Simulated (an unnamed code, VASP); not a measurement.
# Two plane-wave programs on ZrB2

```
Zr B
1.0
     6.44053    0.00000    0.00000
     0.00000    6.44053    0.00000
     0.00000    0.00000    2.55094
Zr B
2 4
Cartesian
  3.2203 3.2203 0.0000
  0.0000 0.0000 1.2755
  1.6101 4.8304 1.9132
  4.8304 1.6101 1.9132
  4.8304 4.8304 0.6377
  1.6101 1.6101 0.6377
```

Alike in both runs: functional PBE; k mesh 6 × 6 × 14; occupations gaussian, width 0.1 eV; no spin polarisation.

The unnamed code relaxed the structure, and its values are those at the end. VASP's run is a single point on that final structure, the one shown.

```csv
,VASP,unnamed code
version,VASP 6.6.1,unnamed code
potentials or method,"VASP PAW PBE potentials, release 64 (Zr_sv, B)","scalar-relativistic, plane waves, PAW"
plane-wave cutoff (eV),520,420
valence electrons in the cell,36,36
```

|  | VASP | unnamed code | unnamed code less VASP |
| --- | --- | --- | --- |
| gap on the k mesh at the Fermi level (eV) | none | none | - |
| pressure (GPa) | 0.0 | 0.0 | -0.05 |

A gap of «none» marks a metal or a gap that the smearing closes.

How long it took:

- unnamed code: 20 s of wall time on 1 thread of an AMD EPYC 9R45 (Zen 5), started by `dft run input.yaml --threads 1 --pin off --max-ram 2560MiB --backend cpu --events-out ev --progress --plain --runs-dir out`.

Each time is that of a single run on a host shared with other jobs, which can slow it. The unnamed code's time covers its whole relaxation, of 5 steps. The unnamed code was a development build.
